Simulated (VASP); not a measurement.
A run of VASP 6.6.1:

The input POSCAR:

```
Si64C
1.0
   10.8655790000      0.0000000000      0.0000000000
    0.0000000000     10.8655790000      0.0000000000
    0.0000000000      0.0000000000     10.8655790000
Si C
64 1
Direct
    0.0015550000      0.0012860000      0.0010010000
    0.9935470000      0.9933090000      0.4985940000
    0.0022390000      0.5020360000      0.0013330000
    0.0013230000      0.5007790000      0.5011720000
    0.5023180000      0.0019370000      0.0013200000
    0.5010650000      0.0010970000      0.5011160000
    0.5014150000      0.5011930000      0.0004180000
    0.4105630000      0.4103400000      0.4512100000
    0.1259890000      0.1257260000      0.1272250000
    0.1090520000      0.1087740000      0.6364380000
    0.1315680000      0.6224750000      0.1342600000
    0.1294340000      0.6254810000      0.6230460000
    0.6227810000      0.1312830000      0.1341340000
    0.6257270000      0.1291690000      0.6230860000
    0.6307670000      0.6304670000      0.1171220000
    0.6131680000      0.6129230000      0.6014360000
    0.2518990000      0.2516830000      0.0040860000
    0.2302050000      0.2299770000      0.5116860000
    0.2520230000      0.7464530000      0.0034720000
    0.2622510000      0.7461060000      0.5001120000
    0.7467600000      0.2517650000      0.0034000000
    0.7463270000      0.2619560000      0.5000770000
    0.7550240000      0.7548040000      0.9929580000
    0.7477330000      0.7474940000      0.4995480000
    0.3778970000      0.3775580000      0.1289550000
    0.3477230000      0.3474490000      0.6466550000
    0.3750730000      0.8784210000      0.1232650000
    0.3761030000      0.8770860000      0.6278210000
    0.8786260000      0.3748350000      0.1232670000
    0.8772060000      0.3758870000      0.6278300000
    0.8768870000      0.8765600000      0.1249700000
    0.8709300000      0.8706220000      0.6251730000
    0.2519740000      0.0016650000      0.2512520000
    0.2491210000      0.9963240000      0.7561660000
    0.2662760000      0.4987610000      0.2685610000
    0.2462070000      0.5008610000      0.7547130000
    0.7535130000      0.0047320000      0.2491860000
    0.7503260000      0.0021400000      0.7472860000
    0.7613820000      0.5109600000      0.2405400000
    0.7434780000      0.4998920000      0.7419300000
    0.3715460000      0.1264880000      0.3826920000
    0.3740630000      0.1241600000      0.8791560000
    0.4101560000      0.6344790000      0.3780890000
    0.3769120000      0.6245570000      0.8748620000
    0.8733830000      0.1309860000      0.3773710000
    0.8706640000      0.1242640000      0.8798670000
    0.8805250000      0.6299450000      0.3758190000
    0.8750990000      0.6244350000      0.8695390000
    0.0019210000      0.2517520000      0.2512180000
    0.9965890000      0.2489060000      0.7560690000
    0.0050030000      0.7532270000      0.2492800000
    0.0024120000      0.7500090000      0.7473220000
    0.4991880000      0.2658590000      0.2684080000
    0.5011100000      0.2459110000      0.7547670000
    0.5112620000      0.7611960000      0.2404020000
    0.5000980000      0.7432820000      0.7418650000
    0.1267030000      0.3712840000      0.3827200000
    0.1244280000      0.3738260000      0.8790990000
    0.1312580000      0.8731320000      0.3774520000
    0.1245170000      0.8703330000      0.8799390000
    0.6344960000      0.4098690000      0.3781560000
    0.6247660000      0.3766760000      0.8748760000
    0.6302340000      0.8803040000      0.3757460000
    0.6246890000      0.8748480000      0.8694550000
    0.5320130000      0.5319330000      0.4639310000
```

File INCAR.step1:

```
SYSTEM = Si64C
PREC = Accurate ; ENCUT = 520
ISMEAR = -1 ; SIGMA = 0.05
LREAL = Auto ; LASPH = .TRUE.
NELM = 150 ; ISPIN = 2
MAGMOM = 0 0 0 0 0 0 0 0.167 0 0 0 0 0 0 0 0.167 0 0 0 0 0 0 0 0 0 0.167 0 0 0 0 0 0 0 0 0 0 0 0 0 0 0 0 0.167 0 0 0 0 0 0 0 0 0 0 0 0 0 0 0 0 0 0.167 0 0 0 0.167 ; NBANDS = 172
NELECT = 259.0 ; ISYM = 0
GGA = PE ; ALGO = Normal
EDIFF = 1E-4 ; LWAVE = .TRUE.
LCHARG = .FALSE. ; LUSENCCL = .FALSE.
```

Contents of INCAR.step2:

```
SYSTEM = Si64C
PREC = Accurate ; ENCUT = 520
EDIFF = 1E-6 ; ISMEAR = -1
SIGMA = 0.05 ; LREAL = Auto
LASPH = .TRUE. ; NELM = 150
ALGO = Normal ; ISIF = 2
LWAVE = .FALSE. ; LCHARG = .FALSE.
ISPIN = 2 ; MAGMOM = 0 0 0 0 0 0 0 0.167 0 0 0 0 0 0 0 0.167 0 0 0 0 0 0 0 0 0 0.167 0 0 0 0 0 0 0 0 0 0 0 0 0 0 0 0 0.167 0 0 0 0 0 0 0 0 0 0 0 0 0 0 0 0 0 0.167 0 0 0 0.167
LORBIT = 11 ; METAGGA = R2SCAN
LMIXTAU = .TRUE. ; NBANDS = 172
NELECT = 259.0 ; ISYM = 0
ISTART = 1 ; LUSENCCL = .FALSE.
```

The input KPOINTS:

```
Automatic mesh
0
Gamma
  1 1 1
  0.25 0.25 0.25
```

Potentials or basis: VASP PAW PBE potentials, release 64 (Si, C).

Command:

```sh
$ cat potpaw_PBE.64/Si/POTCAR potpaw_PBE.64/C/POTCAR > POTCAR
$ cp INCAR.step1 INCAR
$ mpirun -np 1 vasp_std > vasp.out
$ cp INCAR.step2 INCAR
$ mpirun -np 1 vasp_std > vasp.out
```

Hardware: 1 × NVIDIA H100 80GB with 1 thread of AMD EPYC 7R13 Processor (Zen 3), on a shared host.

Question: Estimate the wall time of this run.

Answer: It took 8.8 min on 1 × NVIDIA H100 80GB with 1 thread of AMD EPYC 7R13 Processor (Zen 3), on a shared host, peak memory 2.9 GiB. Counts: k points 4.
